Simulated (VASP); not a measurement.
Runs of VASP 6.6.1 on Sr. The structure is that of space group I4/mmm (No. 139), or close to it. The cells are those of the table. 

```tsv
cell	gap on the mesh (eV)	pressure (GPa)
a = 4.396, b = 4.396, c = 4.130 Å, angles 62.0, 62.0, 56.0°, 1 atom	none	-0.3
a = 4.478, b = 4.478, c = 4.647 Å, angles 58.7, 58.7, 62.5°, 1 atom	none	-1.6
a = 4.316, b = 4.316, c = 4.647 Å, angles 57.4, 57.4, 65.1°, 1 atom	none	-1.0
a = 4.224, b = 4.224, c = 3.958 Å, angles 62.1, 62.1, 55.9°, 1 atom	none	1.4
a = 4.217, b = 4.217, c = 4.303 Å, angles 59.3, 59.3, 61.3°, 1 atom	none	(a)
a = 4.389, b = 4.389, c = 4.475 Å, angles 59.4, 59.4, 61.3°, 1 atom	none	-1.0
a = 4.316, b = 4.316, c = 3.958 Å, angles 62.7, 62.7, 54.6°, 1 atom	none	0.8
a = 4.224, b = 4.224, c = 4.475 Å, angles 58.0, 58.0, 64.0°, 1 atom	none	-0.3
```

Alike in all rows: task single point; level PBE; potentials or basis VASP PAW PBE potentials, release 64 (Sr_sv); no spin polarisation; k mesh 14 × 14 × 14; cutoff (eV) 520; smearing gaussian 0.15 eV.

**Question.** Estimate the missing entries.

**Answer.** (a) 0.2.

A k mesh can miss the band edges, and the runs leave out spin-orbit coupling on Sr.

A gap of «none» marks levels without a gap at the run's occupations.

Timing: 8 timed runs behind this (PBE single point) took 3.5 to 9.3 min of wall time each (median 5.8 min), on one MPI rank of Intel Xeon 8259CL. Launch command: `mpirun -np 1 vasp_std > vasp.out`. The hosts were shared with other jobs.
